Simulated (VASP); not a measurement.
Input of a VASP 6.6.1 run:

The input INCAR:

```
SYSTEM = Sn8Ru4C
ALGO = Normal ; EDIFF = 1E-6
ENCUT = 520 ; GGA = PS
ISIF = 2 ; ISMEAR = 0
LASPH = .TRUE. ; LCHARG = .FALSE.
LREAL = .FALSE. ; LWAVE = .FALSE.
NBANDS = 98 ; NELM = 60
PREC = Accurate ; SIGMA = 0.05
```

Contents of KPOINTS:

```
k-points
0
G
  3 3 4
  0 0 0
```

File POSCAR:

```
Sn8Ru4C
1.0
    6.3890000000      0.0000000000      0.0000000000
    0.0000000000      6.3890000000      0.0000000000
    0.0000000000      0.0000000000      5.6930000000
Sn Ru C
8 4 1
Direct
    0.1277226483      0.6599824699     -0.0575638503
    0.3293948975      0.1618566286      0.0124472159
    0.3338990452      0.8473912975      0.5159283330
    0.1537888558      0.3216177806      0.5211090813
    0.6588815151      0.1683371420      0.5029571403
    0.8241367976      0.6756907184      0.5004941156
    0.8251000157      0.3259607137      0.0014410680
    0.6487957427      0.8353455940      0.0060878272
    0.0062760995      0.0059547660      0.2514505533
   -0.0302338394     -0.0007916732      0.7523435798
    0.4794147754      0.4932416654      0.7595352187
    0.5160871811      0.4973305682      0.2591918145
    0.2150554077      0.5907212396      0.2921955032
```

Potentials or basis: VASP PAW PBE potentials, release 64 (Sn_d, Ru_pv, C).

The run is started by

```sh
$ cat potpaw_PBE.64/Sn_d/POTCAR potpaw_PBE.64/Ru_pv/POTCAR potpaw_PBE.64/C/POTCAR > POTCAR
$ mpirun -np 1 vasp_std > vasp.out
```

Problem. Estimate the pressure.

Solution. 5.2 GPa.

Problem. Predict the largest force.

Solution. 0.401 eV/Å.

Problem. Estimate the band gap on the k mesh.

Solution. Zero (bands 86 and 87 overlap by 0.45 eV).

Forces in eV/Å, atoms in the order of the input:
```
Sn   0.007 -0.090 -0.065
Sn   0.022 -0.032  0.009
Sn   0.042  0.032  0.065
Sn   0.110 -0.041 -0.092
Sn   0.036 -0.005 -0.012
Sn  -0.013 -0.027 -0.049
Sn   0.000 -0.023  0.023
Sn  -0.002 -0.032  0.006
Ru   0.006 -0.012 -0.012
Ru   0.024 -0.023 -0.009
Ru   0.050 -0.043  0.013
Ru  -0.115 -0.047  0.003
C   -0.167  0.343  0.121
```

Caveat: the PAW data sets were made with another functional, which shifts forces and pressure a little; spin-orbit coupling is left out, which moves the levels of the heavy elements.

Time and hardware: the PBEsol single point behind this (13 atoms in its input) took 9.3 min on one MPI rank of Intel Xeon 8481C. The host was shared with other jobs.
